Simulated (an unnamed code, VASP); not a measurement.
# One calculation of MgSe, two programs

```
Mg Se
1.0
     4.89576    0.00000    0.00000
     0.00000    4.89576    0.00000
     0.00000    0.00000    6.70410
Mg Se
3 3
Direct
  0.00000 0.00000 0.60617
  0.50000 0.00000 0.12295
  0.00000 0.50000 0.12295
  0.50000 0.50000 0.96461
  0.50000 0.00000 0.49996
  0.00000 0.50000 0.49996
```

Alike in both runs: functional PBE; k mesh 3 × 3 × 2; occupations gaussian, width 0.15 eV; no spin polarisation.

The unnamed code relaxed the structure, and its values are those at the end. VASP's run is a single point on that final structure, the one shown.

```csv
,VASP,unnamed code
version,VASP 6.6.1,unnamed code
potentials or method,"VASP PAW PBE potentials, release 64 (Mg, Se), cutoff 600 eV","scalar-relativistic, plane waves, PAW"
valence electrons in the cell,24,78
```

VASP gave:

```
gap on the k mesh at the Fermi level (eV) : none
pressure (GPa)                            : 0.3
rms of the force components (eV/Å)        : 0.016
```

Which values does the unnamed code return?

gap on the k mesh at the Fermi level (eV): none; pressure (GPa): 0.3; rms of the force components (eV/Å): 0.017.

A gap of «none» marks a metal or a gap that the smearing closes. The functional is the same, so the differences come from potentials, cutoffs and numerics. VASP's potentials hold 24 valence electrons a cell and the unnamed code's 78, so a difference there can come from the potentials and not from the codes.

The k mesh is coarse, so the values compare programs but aren't converged.

Time and hardware:

|  | unnamed code | VASP |
| --- | --- | --- |
| wall time | 106 s | not given |
| run on | 1 thread | 1 core |
| processor | Intel Xeon at 2.3 GHz | Intel Xeon Platinum 8375C (Ice Lake) |
| launch command | `dft run input.yaml --threads 1 --pin off --max-ram 2304MiB --backend cpu --events-out ev --progress --plain --runs-dir out` | `mpirun -np 1 vasp_std > vasp.out` |

Each run was timed once on a shared host, so it is rough. The unnamed code's time covers its whole relaxation, of 17 steps. The unnamed code was a development build.
